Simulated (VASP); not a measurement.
# Ru (P6_3/mmc) in VASP: single point with PBE+D3(BJ)

Aim: the single point of Ru with PBE+D3(BJ).

All numbers are computed with VASP 6.6.1; they aren't measurements. Logs are shortened: lines on timing, memory, paths and dates and some standing lists are left out, and cuts for length are marked.

### 1 The cell of the first run

The structure is hexagonal, space group P6_3/mmc (No. 194). The conventional cell has a = 2.698 Å, b = 2.698 Å, c = 4.266 Å, α = 90.00°, β = 90.00°, γ = 120.00°. Ru (site symmetry -6m2) has 12 Ru at 2.64 to 2.70 Å within 3.5 Å.

### 2 Single point, PBE+D3(BJ)

INCAR reads:

```
PREC = Accurate ; ENCUT = 500
EDIFF = 1E-6 ; ISMEAR = 0
SIGMA = 0.1 ; LREAL = False
LASPH = True ; NELM = 120
ALGO = Normal ; ISIF = 2
LWAVE = False ; LCHARG = True
GGA = PE ; IVDW = 12
LELF = True ; LVHAR = True
NBANDS = 21 ; GGA_COMPAT = False
```

KPOINTS reads:

```
Automatic mesh
0
Gamma
  18 18 10
```

POSCAR reads:

```
Ru
1.0
    2.6975671833      0.0000000000      0.0000000000
   -1.3487835916      2.3361617091      0.0000000000
    0.0000000000      0.0000000000      4.2657956334
Ru
2
Direct
    0.3333333333      0.6666666667      0.2500000000
    0.6666666667      0.3333333333      0.7500000000
```

Potentials or basis: VASP PAW PBE potentials, release 64 (Ru_pv).

The run is started by

```console
cat potpaw_PBE.64/Ru_pv/POTCAR > POTCAR
mpirun -np 1 vasp_std > vasp.out
```

OUTCAR:

```text
PREC = Accurate
   ENCUT = 500
   EDIFF = 1E-6
   ISMEAR = 0
   LREAL = False
   LASPH = True
   NELM = 120
   ISIF = 2
   GGA = PE
   IVDW = 12
 IVDW          = 12

 ion  position               nearest neighbor table
   1  0.333  0.667  0.250-   2 2.64   2 2.64   2 2.64   2 2.64   2 2.64   2 2.64
   2  0.667  0.333  0.750-   1 2.64   1 2.64   1 2.64   1 2.64   1 2.64   1 2.64

  LATTYP: Found a hexagonal cell.
 ALAT       =     2.6975671833
 C/A-ratio  =     1.5813491726

  Lattice vectors:

 A1 = (   2.6975671833,   0.0000000000,   0.0000000000)
 A2 = (  -1.3487835916,   2.3361617091,   0.0000000000)
 A3 = (   0.0000000000,   0.0000000000,   4.2657956334)

Analysis of symmetry for initial positions (statically):
=====================================================================
 Subroutine PRICEL returns:
 Original cell was already a primitive cell.

 Routine SETGRP: Setting up the symmetry group for a
 hexagonal supercell.

 Subroutine GETGRP returns: Found 24 space group operations
 (whereof 12 operations were pure point group operations)
 out of a pool of 24 trial point group operations.

The static configuration has the point symmetry D_3d.
 The point group associated with its full space group is D_6h.

Analysis of symmetry for dynamics (positions and initial velocities):
=====================================================================
 Subroutine PRICEL returns:
 Original cell was already a primitive cell.

 Routine SETGRP: Setting up the symmetry group for a
 hexagonal supercell.

 Subroutine GETGRP returns: Found 24 space group operations
 (whereof 12 operations were pure point group operations)
 out of a pool of 24 trial point group operations.

The dynamic configuration has the point symmetry D_3d.
 The point group associated with its full space group is D_6h.

 Subroutine INISYM returns: Found 24 space group operations
 (whereof 12 operations are pure point group operations),
 and found     1 'primitive' translations

----------------------------------------------------------------------------------------

                                     Primitive cell

  volume of cell :      26.8828

  direct lattice vectors                    reciprocal lattice vectors
     2.697567183  0.000000000  0.000000000     0.370704391  0.214026280  0.000000000
    -1.348783592  2.336161709  0.000000000     0.000000000  0.428052560  0.000000000
     0.000000000  0.000000000  4.265795633     0.000000000  0.000000000  0.234422857

  length of vectors
     2.697567183  2.697567183  4.265795633     0.428052560  0.428052560  0.234422857

  position of ions in fractional coordinates (direct lattice)
     0.333333333  0.666666667  0.250000000
     0.666666667  0.333333333  0.750000000

  ion indices of the primitive-cell ions
   primitive index   ion index
                 1           1
                 2           2

----------------------------------------------------------------------------------------

 KPOINTS: Automatic mesh

Automatic generation of k-mesh.
 Grid dimensions read from file:
 generate k-points for:   18   18   10

 Generating k-lattice:

  Cartesian coordinates                     Fractional coordinates (reciprocal lattice)
     0.020594688  0.011890349  0.000000000     0.055555556  0.000000000  0.000000000
     0.000000000  0.023780698  0.000000000     0.000000000  0.055555556  0.000000000
     0.000000000  0.000000000  0.023442286     0.000000000  0.000000000  0.100000000

  Length of vectors
     0.023780698  0.023780698  0.023442286

  Shift w.r.t. Gamma in fractional coordinates (k-lattice)
     0.000000000  0.000000000  0.000000000

 Subroutine IBZKPT returns following result:
 ===========================================

 Found    222 irreducible k-points:

 Following reciprocal coordinates:
            Coordinates               Weight
  0.000000  0.000000  0.000000      1.000000
  0.055556  0.000000  0.000000      6.000000
  0.111111  0.000000  0.000000      6.000000
  0.166667  0.000000  0.000000      6.000000
  0.222222  0.000000  0.000000      6.000000
  0.277778  0.000000  0.000000      6.000000
[... 16 lines left out ...]
  0.333333  0.111111  0.000000     12.000000
  0.388889  0.111111  0.000000     12.000000
 [... further k-points ...]
   k-points           NKPTS =    222   k-points in BZ     NKDIM =    222   number of bands    NBANDS=     21
   number of dos      NEDOS =    301   number of ions     NIONS =      2
   total plane-waves  NPLWV =  12800
   dimension x,y,z NGX =    20 NGY =   20 NGZ =   32
   dimension x,y,z NGXF=    40 NGYF=   40 NGZF=   64
   ions per type =               2
   NGX,Y,Z   is equivalent  to a cutoff of  12.33, 12.33, 12.47 a.u.
   NGXF,Y,Z  is equivalent  to a cutoff of  24.65, 24.65, 24.94 a.u.
 SYSTEM =  unknown system
   PREC   = accura    normal or accurate (medium, high low for compatibility)
   ISTART =      0    job   : 0-new  1-cont  2-samecut
   ICHARG =      2    charge: 1-file 2-atom 10-const
   ISPIN  =      1    spin polarized calculation?
   LNONCOLLINEAR =      F non collinear calculations
   LSORBIT =      F    spin-orbit coupling
   LASPH  =      T    aspherical Exc in radial PAW
   ENCUT  =  500.0 eV  36.75 Ry    6.06 a.u.   4.92  4.92  7.78*2*pi/ulx,y,z
   NELM   =    120;   NELMIN=  2; NELMDL= -5     # of ELM steps
   EDIFF  = 0.1E-05   stopping-criterion for ELM
   LREAL  =      F    real-space projection
   EDIFFG = 0.1E-04   stopping-criterion for IOM
   NSW    =      0    number of steps for IOM
   IBRION =     -1    ionic relax: 0-MD 1-quasi-New 2-CG
   NFREE  =      0    steps in history (QN), initial steepest desc. (CG)
   ISIF   =      2    stress and relaxation
   ISYM   =      2    0-nonsym 1-usesym 2-fastsym
   POTIM  = 0.5000    time-step for ionic-motion
   TEBEG  =    0.0;   TEEND  =   0.0 temperature during run
   PSTRESS=    0.0 pullay stress
   NELECT =      28.0000    total number of electrons
   NUPDOWN=      -1.0000    fix difference up-down
   EMIN   =  10.00;   EMAX   =-10.00  energy-range for DOS
   EFERMI =   0.00;   METHOD = LEGACY
   ISMEAR =     0;   SIGMA  =   0.10  broadening in eV -4-tet -1-fermi 0-gaus
   EFERMI_NEDOS =   21; number of points for ismear=-14 and -15
   IALGO  =     38    algorithm
   IMIX   =      4    mixing-type and parameters
     AMIX     =   0.40;   BMIX     =  1.00
     AMIX_MAG =   1.60;   BMIX_MAG =  1.00
  volume/ion in A,a.u.               =      13.44        90.71
  Fermi-wavevector in a.u.,A,eV,Ry     =   1.659469  3.135941 37.468225  2.753837
  Thomas-Fermi vector in A             =   2.746872
   LORBIT       =      0    0 simple, 1 ext, 2 COOP (PROOUT), +10 PAW based schemes
   GGA     = PE    functional components
   LHFCALC =     F    Hartree Fock is set to
   AEXX    =    0.0000 exact exchange contribution
   IVDW    =    12    specifies the selected vdW correction
   LEPSILON=     F    determine dielectric tensor
   LRPA    =     F    only Hartree local field effects (RPA)
 non-spin polarized calculation
 Gauss-broadening in eV      SIGMA  =   0.10
  energy-cutoff  :      500.00
  volume of cell :       26.88
 maximum number of plane-waves:       699
 NGX is ok and might be reduce to    20

 number of electron      28.0000003 magnetization

 Free energy of the ion-electron system (eV)
  ---------------------------------------------------
  ext. energy  EPLUGINS =         0.00000000
  ---------------------------------------------------
  free energy    TOTEN  =       -18.45618267 eV

  energy without entropy =      -18.44719659  energy(sigma->0) =      -18.45168963

 E-fermi :  13.0182     XC(G=0): -14.1818

 val. band max:       13.0168109777   @ k =   0.1667   0.1111   0.3000
 cond. band min:      13.0288920470   @ k =   0.0000   0.0000   0.2000
 fundamental gap:      0.0120810693
 Fermi energy:        13.0182342343

 k-point     1 :       0.0000    0.0000    0.0000
  band No.  band energies     occupation
      1     -30.6630      2.00000
      2     -29.6975      2.00000
      3     -29.6975      2.00000
      4     -29.5214      2.00000
      5     -29.5214      2.00000
      6     -29.4795      2.00000
[... 13 lines left out ...]
     20      23.4363      0.00000
     21      23.5232      0.00000

 k-point     2 :       0.0556    0.0000    0.0000
  band No.  band energies     occupation
      1     -30.6521      2.00000
      2     -29.7208      2.00000
      3     -29.7054      2.00000
      4     -29.5457      2.00000
      5     -29.5245      2.00000
      6     -29.4845      2.00000
[... 13 lines left out ...]
     20      23.4363      0.00000
     21      23.5123      0.00000

 k-point     3 :       0.1111    0.0000    0.0000
  band No.  band energies     occupation
      1     -30.6200      2.00000
      2     -29.7878      2.00000
      3     -29.7278      2.00000
      4     -29.6152      2.00000
      5     -29.5339      2.00000
      6     -29.4997      2.00000
[... 13 lines left out ...]
     20      23.4363      0.00000
     21      23.4847      0.00000

 k-point     4 :       0.1667    0.0000    0.0000
  band No.  band energies     occupation
      1     -30.5687      2.00000
      2     -29.8906      2.00000
      3     -29.7611      2.00000
      4     -29.7197      2.00000
      5     -29.5490      2.00000
      6     -29.5251      2.00000
[... 13 lines left out ...]
     20      23.4363      0.00000
     21      23.4608      0.00000

 k-point     5 :       0.2222    0.0000    0.0000
  band No.  band energies     occupation
      1     -30.5013      2.00000
      2     -30.0166      2.00000
      3     -29.8448      2.00000
      4     -29.8009      2.00000
      5     -29.5685      2.00000
      6     -29.5606      2.00000
[... 13 lines left out ...]
     20      23.4362      0.00000
     21      23.4494      0.00000

 k-point     6 :       0.2778    0.0000    0.0000
  band No.  band energies     occupation
      1     -30.4224      2.00000
      2     -30.1507      2.00000
      3     -29.9744      2.00000
      4     -29.8420      2.00000
      5     -29.6055      2.00000
      6     -29.5901      2.00000
[... 13 lines left out ...]
     20      23.4362      0.00000
     21      23.4439      0.00000

 k-point     7 :       0.3333    0.0000    0.0000
  band No.  band energies     occupation
      1     -30.3378      2.00000
      2     -30.2765      2.00000
      3     -30.0932      2.00000
      4     -29.8798      2.00000
      5     -29.6580      2.00000
      6     -29.6110      2.00000
[... 13 lines left out ...]
     20      23.4357      0.00000
     21      23.4381      0.00000
[... 291 lines left out ...]
      1     -30.4735      2.00000
      2     -30.0246      2.00000
      3     -29.9505      2.00000
      4     -29.7709      2.00000
      5     -29.6062      2.00000
      6     -29.5760      2.00000
[... 13 lines left out ...]
     20      23.4362      0.00000
     21      23.4489      0.00000

 k-point    21 :       0.2222    0.1111    0.0000
  band No.  band energies     occupation
      1     -30.3964      2.00000
      2     -30.1453      2.00000
      3     -30.0430      2.00000
      4     -29.8342      2.00000
      5     -29.6364      2.00000
      6     -29.6210      2.00000
[... 13 lines left out ...]
     20      23.4362      0.00000
     21      23.4455      0.00000

 k-point    22 :       0.2778    0.1111    0.0000
  band No.  band energies     occupation
      1     -30.3134      2.00000
      2     -30.2625      2.00000
      3     -30.1239      2.00000
      4     -29.8944      2.00000
      5     -29.6738      2.00000
      6     -29.6636      2.00000
[... 13 lines left out ...]
     20      23.4357      0.00000
     21      23.4394      0.00000

 k-point    23 :       0.3333    0.1111    0.0000
  band No.  band energies     occupation
      1     -30.3583      2.00000
      2     -30.2324      2.00000
      3     -30.1886      2.00000
      4     -29.9429      2.00000
      5     -29.7301      2.00000
      6     -29.6854      2.00000
[... 13 lines left out ...]
     20      23.4360      0.00000
     21      23.9498      0.00000

 k-point    24 :       0.3889    0.1111    0.0000
  band No.  band energies     occupation
      1     -30.4205      2.00000
      2     -30.2307      2.00000
      3     -30.1667      2.00000
      4     -29.9741      2.00000
      5     -29.7796      2.00000
      6     -29.6996      2.00000
[... 13 lines left out ...]
     20      23.4356      0.00000
     21      24.2917      0.00000

 [... further k-points ...]

------------------------ aborting loop because EDIFF is reached ----------------------------------------

 Edisp (eV)   -1.26128

 E8    (eV) :    -0.5755

  FORCE on cell =-STRESS in cart. coord.  units (eV):
  Direction    XX          YY          ZZ          XY          YZ          ZX
  --------------------------------------------------------------------------------------
  -------------------------------------------------------------------------------------
  Total      -0.00538    -0.00538    -0.00290    -0.00000     0.00000    -0.00000
  in kB      -0.32040    -0.32040    -0.17303    -0.00000     0.00000    -0.00000
  external pressure =       -0.27 kB  Pullay stress =        0.00 kB

 VOLUME and BASIS-vectors are now :
 -----------------------------------------------------------------------------
  energy-cutoff  :      500.00
  volume of cell :       26.88
      direct lattice vectors                 reciprocal lattice vectors
     2.697567183  0.000000000  0.000000000     0.370704391  0.214026280  0.000000000
    -1.348783592  2.336161709  0.000000000     0.000000000  0.428052560  0.000000000
     0.000000000  0.000000000  4.265795633     0.000000000  0.000000000  0.234422857

 POSITION                                       TOTAL-FORCE (eV/Angst)
 -----------------------------------------------------------------------------------
     -0.00000      1.55744      1.06645        -0.000000     -0.000000      0.000000
      1.34878      0.77872      3.19935         0.000000      0.000000      0.000000
 -----------------------------------------------------------------------------------
    total drift:                               -0.000000      0.000000     -0.000000

  FREE ENERGIE OF THE ION-ELECTRON SYSTEM (eV)
  ---------------------------------------------------
  free  energy   TOTEN  =       -19.7174650444 eV

  energy  without entropy=      -19.7084789718  energy(sigma->0) =      -19.71297201
```

Wall time 1.8 min (1 thread of Intel Xeon 8481C, shared host); peak memory 0.22 GiB.

Results:

```yaml
Free_energy: -19.7175 eV
Pressure: 0.0 GPa
Band_gap_on_the_k_mesh: zero (bands 14 and 15 overlap by 3.18 eV)
Dispersion_energy_per_atom: -0.631 eV
```
